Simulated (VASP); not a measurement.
# TmB3Au: single point with PBE

Crystal: TmB3Au.

```
Tm B Au
1.0
     0.00000    2.65643    3.61345
     0.00000    2.65643   -3.61345
    -6.16764    0.00000    0.00000
Tm B Au
2 6 2
Direct
  0.53278 0.46722 0.00000
  0.53278 0.46722 0.50000
  0.37448 0.94652 0.75000
  0.37448 0.94652 0.25000
  0.05348 0.62552 0.75000
  0.05348 0.62552 0.25000
  0.16163 0.83837 0.50000
  0.16163 0.83837 0.00000
  0.89645 0.10355 0.75000
  0.89645 0.10355 0.25000
```

```json
{
  "Program": "VASP 6.6.1",
  "Task": "single point",
  "Functional": "PBE",
  "Potentials or basis": "VASP PAW PBE potentials, release 64 (Tm_3, B, Au), 4f in core",
  "Cutoff": "500 eV",
  "k mesh": "6 × 6 × 4",
  "Occupations": "gaussian, width 0.2 eV",
  "Spin": "no spin polarisation",
  "Dipole correction": "no",
  "Further INCAR settings": "ALGO = Normal; EDIFF = 1e-06; NBANDS = 40"
}
```

```
Pressure               : 0.4 GPa
Largest force          : 0.057 eV/Å
Band gap on the k mesh : zero (bands 29 and 30 overlap by 1.61 eV)
```

Forces on the atoms (eV/Å):
```
Tm   0.000  0.000  0.020
Tm   0.000  0.000  0.020
B    0.000  0.008  0.046
B    0.000  0.008  0.046
B    0.000 -0.008  0.046
B    0.000 -0.008  0.046
B    0.000  0.000 -0.055
B    0.000  0.000 -0.055
Au   0.000  0.000 -0.057
Au   0.000  0.000 -0.057
```

Stress tensor (GPa, compression positive):
```
0.97 0.00 0.00
0.00 0.15 0.00
0.00 0.00 0.04
```

Levels at points of the mesh, in eV from the Fermi level:
```
           k point  band 25  band 26  band 27  band 28  band 29  band 30  band 31  band 32  band 33  band 34
(0.00, 0.00, 0.00)    -2.54    -1.90    -1.70    -1.12    -1.01    -0.52    -0.48     1.65     2.29     2.44
(0.50, 0.00, 0.00)    -3.19    -2.86    -1.87    -1.59    -1.17    -0.60     2.17     2.24     2.56     2.92
(0.50, 0.50, 0.00)    -2.71    -2.70    -2.68    -2.40     0.04     0.41     1.72     2.42     2.78     3.71
(0.00, 0.00, 0.50)    -2.61    -2.61    -1.69    -1.69     0.42     0.42     0.82     0.82     1.91     1.91
(0.50, 0.00, 0.50)    -2.80    -2.80    -1.28    -1.28    -0.14    -0.14     1.77     1.77     2.59     2.59
(0.50, 0.50, 0.50)    -3.46    -3.46    -0.99    -0.99     0.60     0.60     1.59     1.59     2.18     2.18
```

Wall time 2.3 min on 1 thread of Intel(R) Xeon(R) Platinum 8559C (Emerald Rapids), on a shared host, peak memory 0.33 GiB.

Caveat: spin-orbit coupling is left out, which moves the levels of the heavy elements; the 4f electrons are frozen in the core, so they carry no moment and show no levels. Spin polarisation is off, so any magnetic state and its effect on volume and gap are missing.
